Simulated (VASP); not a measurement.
## GaSe: relaxation of shape and atoms at fixed volume with PBE+D3(BJ)

GaSe:

```
Ga Se
1.0
     3.70782    0.00000    0.00000
    -1.85391    3.21107    0.00000
     0.00000    0.00000   15.51046
Ga Se
4 4
Direct
  0.33333 0.66667 0.17240
  0.66667 0.33333 0.67240
  0.33333 0.66667 0.32760
  0.66667 0.33333 0.82760
  0.33333 0.66667 0.59703
  0.66667 0.33333 0.09703
  0.33333 0.66667 0.90297
  0.66667 0.33333 0.40297
```

```json
{
 "Program": "VASP 6.6.1",
 "Task": "relaxation of shape and atoms at fixed volume",
 "Functional": "PBE",
 "Dispersion": "D3(BJ)",
 "Potentials or basis": "VASP PAW PBE potentials, release 64 (Ga_d, Se)",
 "Cutoff": "500 eV",
 "k mesh": "12 × 12 × 2",
 "Occupations": "gaussian, width 0.02 eV",
 "Spin": "no spin polarisation",
 "Dipole correction": "no",
 "Further INCAR settings": "ALGO = Normal; EDIFF = 1e-07; IBRION = 2; EDIFFG = -0.01; NSW = 50; ISIF = 4"
}
```

| Property | Result |
| --- | --- |
| Energy gained by relaxing | 2.3 meV/atom |
| Ionic steps | 8 |
| Pressure after relaxing | 2.3 GPa |
| Largest force after relaxing | 0.009 eV/Å |
| Band gap on the k mesh | 0.80 eV (least direct gap 0.92 eV) |
| Dispersion energy per atom | -0.310 eV |

Forces on the atoms (eV/Å):
```
Ga   0.000  0.000  0.009
Ga   0.000  0.000  0.009
Ga   0.000  0.000 -0.009
Ga   0.000  0.000 -0.009
Se   0.000  0.000 -0.005
Se   0.000  0.000 -0.005
Se   0.000  0.000  0.005
Se   0.000  0.000  0.005
```

The path:
```csv
step,energy change (eV),largest force (eV/Å),pressure (GPa),volume (Å³)
1,0.0000,0.2675,3.24,184.67
2,-0.0095,0.1192,2.85,184.67
3,-0.0098,0.1706,2.77,184.67
4,-0.0147,0.0782,2.57,184.67
5,-0.0153,0.0309,2.48,184.67
6,-0.0174,0.0151,2.41,184.67
7,-0.0185,0.0049,2.35,184.67
8,-0.0186,0.0091,2.33,184.67
```

Final structure:
```
CELL_PARAMETERS angstrom
3.71832 0.00000 0.00000
-1.85916 3.22016 0.00000
0.00000 0.00000 15.42302
ATOMIC_POSITIONS crystal
Ga 0.33333 0.66667 0.17157
Ga 0.66667 0.33333 0.67157
Ga 0.33333 0.66667 0.32843
Ga 0.66667 0.33333 0.82843
Se 0.33333 0.66667 0.59450
Se 0.66667 0.33333 0.09450
Se 0.33333 0.66667 0.90550
Se 0.66667 0.33333 0.40550
```

Levels at points of the mesh, in eV from the valence-band top:
| k point | band 36 | band 37 | band 38 | band 39 | band 40 | band 41 |
| --- | --- | --- | --- | --- | --- | --- |
| (0.00, 0.00, 0.00) | -1.26 | -1.26 | 0.00 | 0.92 | 2.08 | 2.14 |
| (0.50, 0.00, 0.00) | -2.46 | -2.45 | -1.98 | 0.80 | 1.02 | 1.72 |
| (0.00, 0.00, 0.50) | -1.31 | -1.05 | -1.05 | 1.69 | 1.69 | 2.21 |
| (0.50, 0.00, 0.50) | -2.56 | -2.40 | -2.40 | 1.21 | 1.21 | 1.47 |

Run time: 14 min on 1 thread of Intel(R) Xeon(R) 6975P-C (Granite Rapids) (shared host), peak memory 0.47 GiB.

A k mesh can miss the band edges.
